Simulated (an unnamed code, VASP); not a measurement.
One calculation of Be4Br3F2, two programs

INCAR

```
PREC = Accurate ; ENCUT = 600
EDIFF = 1E-6 ; ISMEAR = 0
SIGMA = 0.1 ; LREAL = False
LASPH = True ; NELM = 60
ALGO = Normal ; ISIF = 3
LWAVE = False ; LCHARG = False
GGA = PE ; IBRION = 2
NSW = 90 ; EDIFFG = -0.04
```

KPOINTS

```
regular mesh
0
Gamma
  6 6 2
```

Contents of POSCAR:

```
Be4Br3F2
1.0
    4.6127611200      0.0000000000      0.0000000000
   -2.3063805600      3.9947683100      0.0000000000
    0.0000000000      0.0000000000      8.4591388900
Be Br F
4 3 2
Direct
    0.3333333300      0.6666666700      0.6743585600
    0.6666666700      0.3333333300      0.6743585600
    0.6666666700      0.3333333300      0.3256414400
    0.3333333300      0.6666666700      0.3256414400
    0.5000000000      0.0000000000      0.0000000000
    0.0000000000      0.5000000000      0.0000000000
    0.5000000000      0.5000000000      0.0000000000
    0.3333333300      0.6666666700      0.5000000000
    0.6666666700      0.3333333300      0.5000000000
```

Input for the unnamed code:

```yaml
crystal:
  lattice:
    - [4.61276112, 0.0, 0.0]
    - [-2.30638056, 3.99476831, 0.0]
    - [0.0, 0.0, 8.45913889]
  atoms:
    - { symbol: Be, position: [0.33333333, 0.66666667, 0.67435856] }
    - { symbol: Be, position: [0.66666667, 0.33333333, 0.67435856] }
    - { symbol: Be, position: [0.66666667, 0.33333333, 0.32564144] }
    - { symbol: Be, position: [0.33333333, 0.66666667, 0.32564144] }
    - { symbol: Br, position: [0.5, 0.0, 0.0] }
    - { symbol: Br, position: [0.0, 0.5, 0.0] }
    - { symbol: Br, position: [0.5, 0.5, 0.0] }
    - { symbol: F, position: [0.33333333, 0.66666667, 0.5] }
    - { symbol: F, position: [0.66666667, 0.33333333, 0.5] }
basis:
  ecutwfc: 420
kpoints:
  mp_grid: { grid: [6, 6, 2] }
hamiltonian:
  xc: pbe
scf:
  occupations: { method: gaussian, width: 0.1 }
  lower_state_search: "off"
output:
  forces: true
  stress: true
  eigenvalues: true
relax:
  adjacent_minimum: "off"
  f_tol: 0.04
  max_steps: 70
  cell: { stress_tol: 0.4 }
```

Alike in both runs: task relaxation of cell and atoms; functional PBE; k mesh 6 × 6 × 2; occupations gaussian, width 0.1 eV; no spin polarisation.

|  | VASP | unnamed code |
| --- | --- | --- |
| version | VASP 6.6.1 | unnamed code |
| potentials or method | VASP PAW PBE potentials, release 64 (Be, Br, F) | scalar-relativistic, plane waves, PAW |
| plane-wave cutoff (eV) | 600 | 420 |
| valence electrons in the cell | 43 | 43 |

The unnamed code gave:

```
gap on the k mesh at the Fermi level, each at its own relaxed structure (eV)  : none
relaxed volume (Å³/atom)                                                      : 30.94
relaxed length of the cell vector where the two differ most in proportion (Å) : 11.056
```

Q: Estimate VASP's values.

A: gap on the k mesh at the Fermi level, each at its own relaxed structure (eV): none; relaxed volume (Å³/atom): 28.37; relaxed length of the cell vector where the two differ most in proportion (Å): 10.191.

A gap of «none» marks a metal or a gap that the smearing closes. One of these differences is far larger than is usual between the two programs; its cause wasn't traced.

The k mesh is coarse, so the values compare programs but aren't converged. Noted on VASP's run: the volume moved by over 15 %.

Time and hardware:

- unnamed code: 176 s of wall time on 1 thread of an Arm Neoverse N1, started by `dft run input.yaml --threads 1 --pin off --max-ram 2560MiB --backend cpu --events-out ev --progress --plain --runs-dir out`.

Each run was timed once on a host shared with other jobs, which can slow it. The unnamed code's time covers its whole relaxation, of 14 steps. The unnamed code was a development build.
